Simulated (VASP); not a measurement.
# Nb5O (F-43m) in VASP: single point with PBE

Aim: the single point of Nb5O with PBE.

All numbers are computed with VASP 6.6.1; they aren't measurements. Logs are shortened: lines on timing, memory, paths and dates and some standing lists are left out, and cuts for length are marked.

## Step 1: The cell of the first run

Symmetry: F-43m, No. 216, cubic system. The conventional cell has a = 6.966 Å, b = 6.966 Å, c = 6.966 Å, α = 90.00°, β = 90.00°, γ = 90.00°. Within 3.8 Å of Nb (site symmetry -43m) lie 12 Nb at 2.89 Å and 4 O at 3.02 Å. Nb (site symmetry 3m) has 9 Nb at 2.44 to 2.89 Å and 3 O at 2.89 Å within 3.2 Å. Within 3.8 Å of O (site symmetry -43m) lie 16 Nb at 2.89 to 3.02 Å.

The cell was generated, and may not be a known phase.

## Step 2: Single point, PBE, collinear spin, zero start

INCAR

```
SYSTEM = Nb5O
PREC     = Accurate       ! precision mode
ENCUT    = 600            ! plane-wave cutoff, eV
EDIFF    = 1E-6           ! SCF threshold, eV
ISMEAR   = 0              ! smearing method
SIGMA    = 0.1            ! smearing width, eV
LREAL    = .FALSE.        ! projectors in reciprocal space
LASPH    = .TRUE.         ! aspherical terms in the spheres
NELM     = 200            ! most SCF steps
ALGO     = Normal         ! electronic algorithm
ISIF     = 2              ! what is computed and relaxed
LWAVE    = .FALSE.        ! write WAVECAR
LCHARG   = .FALSE.        ! write CHGCAR
ISPIN    = 2              ! spin polarisation
MAGMOM   = 0 0 0 0 0 0    ! initial moments
LORBIT   = 11             ! projections on sites
LMAXMIX  = 4              ! l up to which the mixer works
GGA      = PE             ! functional
NBANDS   = 48             ! bands
GGA_COMPAT= .FALSE.
```

KPOINTS

```
Automatic mesh
0
G
  4 4 4
  0 0 0
```

POSCAR

```
Nb5O
1.0
    0.0000000000      3.4830633400      3.4830633400
    3.4830633400      0.0000000000      3.4830633400
    3.4830633400      3.4830633400      0.0000000000
Nb O
5 1
Direct
    0.7500000000      0.7500000000      0.7500000000
    0.3759736600      0.3759736600      0.8720790100
    0.3759736600      0.8720790100      0.3759736600
    0.3759736600      0.3759736600      0.3759736600
    0.8720790100      0.3759736600      0.3759736600
    0.0000000000      0.0000000000      0.0000000000
```

Potentials or basis: VASP PAW PBE potentials, release 64 (Nb_sv, O).

Run with:

```bash
cat potpaw_PBE.64/Nb_sv/POTCAR potpaw_PBE.64/O/POTCAR > POTCAR
mpirun -np 1 vasp_std > vasp.out
```

OUTCAR:

```text
SYSTEM = Nb5O
   PREC = Accurate
   ENCUT = 600
   EDIFF = 1E-6
   ISMEAR = 0
   LREAL = .FALSE.
   LASPH = .TRUE.
   NELM = 200
   ISIF = 2
   ISPIN = 2
   LORBIT = 11
   GGA = PE

 ion  position               nearest neighbor table
   1  0.750  0.750  0.750-   2 2.89   3 2.89   2 2.89   5 2.89   3 2.89   5 2.89   4 2.89   4 2.89
                             4 2.89   2 2.89   3 2.89   5 2.89
   2  0.376  0.376  0.872-   3 2.44   4 2.44   5 2.44   4 2.48   3 2.48   5 2.48   1 2.89   1 2.89
                             1 2.89
   3  0.376  0.872  0.376-   2 2.44   4 2.44   5 2.44   2 2.48   4 2.48   5 2.48   1 2.89   1 2.89
                             1 2.89
   4  0.376  0.376  0.376-   2 2.44   3 2.44   5 2.44   2 2.48   3 2.48   5 2.48   1 2.89   1 2.89
                             1 2.89
   5  0.872  0.376  0.376-   2 2.44   3 2.44   4 2.44   4 2.48   2 2.48   3 2.48   1 2.89   1 2.89
                             1 2.89
   6  0.000  0.000  0.000-

  LATTYP: Found a face centered cubic cell.
 ALAT       =     6.9661266800

  Lattice vectors:

 A1 = (   0.0000000000,   3.4830633400,   3.4830633400)
 A2 = (   3.4830633400,   0.0000000000,   3.4830633400)
 A3 = (   3.4830633400,   3.4830633400,   0.0000000000)

Analysis of symmetry for initial positions (statically):
=====================================================================
 Subroutine PRICEL returns:
 Original cell was already a primitive cell.

 Routine SETGRP: Setting up the symmetry group for a
 face centered cubic supercell.

 Subroutine GETGRP returns: Found 24 space group operations
 (whereof 24 operations were pure point group operations)
 out of a pool of 48 trial point group operations.

The static configuration has the point symmetry T_d .

Analysis of symmetry for dynamics (positions and initial velocities):
=====================================================================
 Subroutine PRICEL returns:
 Original cell was already a primitive cell.

 Routine SETGRP: Setting up the symmetry group for a
 face centered cubic supercell.

 Subroutine GETGRP returns: Found 24 space group operations
 (whereof 24 operations were pure point group operations)
 out of a pool of 48 trial point group operations.

The dynamic configuration has the point symmetry T_d .

Analysis of structural, dynamic, and magnetic symmetry:
=====================================================================
 Subroutine PRICEL returns:
 Original cell was already a primitive cell.

 Routine SETGRP: Setting up the symmetry group for a
 face centered cubic supercell.

 Subroutine GETGRP returns: Found 24 space group operations
 (whereof 24 operations were pure point group operations)
 out of a pool of 48 trial point group operations.

The overall configuration has the point symmetry T_d .

 Subroutine INISYM returns: Found 24 space group operations
 (whereof 24 operations are pure point group operations),
 and found     1 'primitive' translations

----------------------------------------------------------------------------------------

                                     Primitive cell

  volume of cell :      84.5112

  direct lattice vectors                    reciprocal lattice vectors
     0.000000000  3.483063340  3.483063340    -0.143551797  0.143551797  0.143551797
     3.483063340  0.000000000  3.483063340     0.143551797 -0.143551797  0.143551797
     3.483063340  3.483063340  0.000000000     0.143551797  0.143551797 -0.143551797

  length of vectors
     4.925795414  4.925795414  4.925795414     0.248639005  0.248639005  0.248639005

  position of ions in fractional coordinates (direct lattice)
     0.750000000  0.750000000  0.750000000
     0.375973660  0.375973660  0.872079010
     0.375973660  0.872079010  0.375973660
     0.375973660  0.375973660  0.375973660
     0.872079010  0.375973660  0.375973660
     0.000000000  0.000000000  0.000000000

  ion indices of the primitive-cell ions
   primitive index   ion index
                 1           1
                 2           2
                 3           3
                 4           4
                 5           5
                 6           6

----------------------------------------------------------------------------------------

 KPOINTS: Automatic mesh

Automatic generation of k-mesh.
 Grid dimensions read from file:
 generate k-points for:    4    4    4

 Generating k-lattice:

  Cartesian coordinates                     Fractional coordinates (reciprocal lattice)
    -0.035887949  0.035887949  0.035887949     0.250000000  0.000000000  0.000000000
     0.035887949 -0.035887949  0.035887949     0.000000000  0.250000000  0.000000000
     0.035887949  0.035887949 -0.035887949     0.000000000  0.000000000  0.250000000

  Length of vectors
     0.062159751  0.062159751  0.062159751

  Shift w.r.t. Gamma in fractional coordinates (k-lattice)
     0.000000000  0.000000000  0.000000000

 Subroutine IBZKPT returns following result:
 ===========================================

 Found      8 irreducible k-points:

 Following reciprocal coordinates:
            Coordinates               Weight
  0.000000  0.000000  0.000000      1.000000
  0.250000  0.000000  0.000000      8.000000
  0.500000  0.000000  0.000000      4.000000
  0.250000  0.250000  0.000000      6.000000
  0.500000  0.250000  0.000000     24.000000
 -0.250000  0.250000  0.000000     12.000000
  0.500000  0.500000  0.000000      3.000000
 -0.250000  0.500000  0.250000      6.000000
   k-points           NKPTS =      8   k-points in BZ     NKDIM =      8   number of bands    NBANDS=     48
   number of dos      NEDOS =    301   number of ions     NIONS =      6
   total plane-waves  NPLWV =  64000
   dimension x,y,z NGX =    40 NGY =   40 NGZ =   40
   dimension x,y,z NGXF=    80 NGYF=   80 NGZF=   80
   ions per type =               5   1
   NGX,Y,Z   is equivalent  to a cutoff of  13.50, 13.50, 13.50 a.u.
   NGXF,Y,Z  is equivalent  to a cutoff of  27.00, 27.00, 27.00 a.u.
 SYSTEM =  Nb5O
   PREC   = accura    normal or accurate (medium, high low for compatibility)
   ISTART =      0    job   : 0-new  1-cont  2-samecut
   ICHARG =      2    charge: 1-file 2-atom 10-const
   ISPIN  =      2    spin polarized calculation?
   LNONCOLLINEAR =      F non collinear calculations
   LSORBIT =      F    spin-orbit coupling
   LASPH  =      T    aspherical Exc in radial PAW
   ENCUT  =  600.0 eV  44.10 Ry    6.64 a.u.   9.84  9.84  9.84*2*pi/ulx,y,z
   NELM   =    200;   NELMIN=  2; NELMDL= -5     # of ELM steps
   EDIFF  = 0.1E-05   stopping-criterion for ELM
   LREAL  =      F    real-space projection
   EDIFFG = 0.1E-04   stopping-criterion for IOM
   NSW    =      0    number of steps for IOM
   IBRION =     -1    ionic relax: 0-MD 1-quasi-New 2-CG
   NFREE  =      0    steps in history (QN), initial steepest desc. (CG)
   ISIF   =      2    stress and relaxation
   ISYM   =      2    0-nonsym 1-usesym 2-fastsym
   POTIM  = 0.5000    time-step for ionic-motion
   TEBEG  =    0.0;   TEEND  =   0.0 temperature during run
   PSTRESS=    0.0 pullay stress
   NELECT =      71.0000    total number of electrons
   NUPDOWN=      -1.0000    fix difference up-down
   EMIN   =  10.00;   EMAX   =-10.00  energy-range for DOS
   EFERMI =   0.00;   METHOD = LEGACY
   ISMEAR =     0;   SIGMA  =   0.10  broadening in eV -4-tet -1-fermi 0-gaus
   EFERMI_NEDOS =   21; number of points for ismear=-14 and -15
   IALGO  =     38    algorithm
   IMIX   =      4    mixing-type and parameters
     AMIX     =   0.40;   BMIX     =  1.00
     AMIX_MAG =   1.60;   BMIX_MAG =  1.00
  volume/ion in A,a.u.               =      14.09        95.05
  Fermi-wavevector in a.u.,A,eV,Ry     =   1.544743  2.919141 32.466644  2.386231
  Thomas-Fermi vector in A             =   2.650221
   LORBIT       =     11    0 simple, 1 ext, 2 COOP (PROOUT), +10 PAW based schemes
   GGA     = PE    functional components
   LHFCALC =     F    Hartree Fock is set to
   AEXX    =    0.0000 exact exchange contribution
   IVDW    =     0    specifies the selected vdW correction
   LEPSILON=     F    determine dielectric tensor
   LRPA    =     F    only Hartree local field effects (RPA)
 spin polarized calculation
 Gauss-broadening in eV      SIGMA  =   0.10
  energy-cutoff  :      600.00
  volume of cell :       84.51
 maximum number of plane-waves:      2840
   NGX = 19   NGY = 19   NGZ = 19

 number of electron      71.0000005 magnetization       0.0000185

 number of electron      71.0000005 magnetization      -0.0000047

 Free energy of the ion-electron system (eV)
  ---------------------------------------------------
  ext. energy  EPLUGINS =         0.00000000
  ---------------------------------------------------
  free energy    TOTEN  =       -48.02674167 eV

  energy without entropy =      -48.00858307  energy(sigma->0) =      -48.01766237

 E-fermi :  13.0431     XC(G=0): -13.0625

 val. band max:       13.0040545919   @ k =   0.2500   0.2500   0.0000
 cond. band min:      13.0586986020   @ k =   0.5000   0.0000   0.0000
 fundamental gap:      0.0546440101
 Fermi energy:        13.0431492728

 spin component 1

 k-point     1 :       0.0000    0.0000    0.0000
  band No.  band energies     occupation
      1     -42.1066      1.00000
      2     -41.3244      1.00000
      3     -41.0384      1.00000
      4     -41.0384      1.00000
      5     -41.0384      1.00000
      6     -21.0083      1.00000
[... 39 lines left out ...]
     46      17.7322      0.00000
     47      17.7322      0.00000
[... 308 lines left out ...]
      6     -19.3711      1.00000
[... 39 lines left out ...]
     46      17.2675      0.00000
     47      17.5837      0.00000
 Fermi energy:        13.0431492728

 spin component 2

 k-point     1 :       0.0000    0.0000    0.0000
  band No.  band energies     occupation
      1     -42.1066      1.00000
      2     -41.3243      1.00000
      3     -41.0384      1.00000
      4     -41.0384      1.00000
      5     -41.0384      1.00000
      6     -21.0084      1.00000
[... 39 lines left out ...]
     46      17.7322      0.00000
     47      17.7322      0.00000
[... 308 lines left out ...]
      6     -19.3711      1.00000
[... 39 lines left out ...]
     46      17.2675      0.00000
     47      17.5832      0.00000
 [bands above 47 left out]

------------------------ aborting loop because EDIFF is reached ----------------------------------------

  FORCE on cell =-STRESS in cart. coord.  units (eV):
  Direction    XX          YY          ZZ          XY          YZ          ZX
  --------------------------------------------------------------------------------------
  -------------------------------------------------------------------------------------
  Total       26.3467880     26.3467880     26.3467880      0.0000000      0.0000000     -0.0000000
  in kB      499.4869507    499.4869507    499.4869507      0.0000000      0.0000000     -0.0000000
  external PRESSURE =     499.4869507 kB  Pullay stress =       0.0000000 kB

 VOLUME and BASIS-vectors are now :
 -----------------------------------------------------------------------------
  energy-cutoff  :      600.00
  volume of cell :       84.51
      direct lattice vectors                 reciprocal lattice vectors
     0.000000000  3.483063340  3.483063340    -0.143551797  0.143551797  0.143551797
     3.483063340  0.000000000  3.483063340     0.143551797 -0.143551797  0.143551797
     3.483063340  3.483063340  0.000000000     0.143551797  0.143551797 -0.143551797

 POSITION                                       TOTAL-FORCE (eV/Angst)
 -----------------------------------------------------------------------------------
      5.22460      5.22460      5.22460        -0.000000      0.000000     -0.000000
      4.34705      4.34705      2.61908         0.620012      0.620012     -0.620012
      4.34705      2.61908      4.34705         0.620012     -0.620012      0.620012
      2.61908      2.61908      2.61908        -0.620012     -0.620012     -0.620012
      2.61908      4.34705      4.34705        -0.620012      0.620012      0.620012
      0.00000      0.00000      0.00000        -0.000000      0.000000     -0.000000
 -----------------------------------------------------------------------------------
    total drift:                                0.000127      0.000127      0.000127

  FREE ENERGIE OF THE ION-ELECTRON SYSTEM (eV)
  ---------------------------------------------------
  free  energy   TOTEN  =       -48.0267416710 eV

  energy  without entropy=      -48.0085830724  energy(sigma->0) =      -48.01766237

 total charge

# of ion       s       p       d       tot
------------------------------------------
    1        2.236   5.994   2.610  10.841
    2        2.256   5.986   3.157  11.400
    3        2.256   5.986   3.157  11.400
    4        2.256   5.986   3.157  11.400
    5        2.256   5.986   3.157  11.400
    6        1.617   3.134   0.000   4.751
--------------------------------------------------
tot         12.877  33.072  15.240  61.190

 magnetization (x)

# of ion       s       p       d       tot
------------------------------------------
    1        0.000   0.000   0.000   0.000
    2        0.000  -0.000  -0.000  -0.000
    3        0.000  -0.000  -0.000  -0.000
    4        0.000  -0.000  -0.000  -0.000
    5        0.000  -0.000  -0.000  -0.000
    6       -0.000  -0.000   0.000  -0.000
--------------------------------------------------
tot          0.000  -0.000   0.000   0.000
```

It took 2.4 min on 1 thread of Intel Xeon (Emerald Rapids), shared host; peak memory 0.3 GiB.

What came out:

| Quantity | Value |
| --- | --- |
| Free energy | -48.0267 eV |
| Pressure | 49.9 GPa |
| Largest force | 1.074 eV/Å |
| Net moment | 0.00 μB per cell |
| Valence electrons inside the program's atomic spheres | Nb 10.84, 11.40 (each value once); O 4.75 |

Forces in eV/Å, atoms in the order of the input:
```
Nb   0.000  0.000  0.000
Nb   0.620  0.620 -0.620
Nb   0.620 -0.620  0.620
Nb  -0.620 -0.620 -0.620
Nb  -0.620  0.620  0.620
O    0.000  0.000  0.000
```

Caveat: the k points lie up to 0.39 Å⁻¹ apart; no moment was typed at the start, so none could form; forces of over 1 eV/Å act on the atoms, so gaps and moduli don't describe the material at rest.
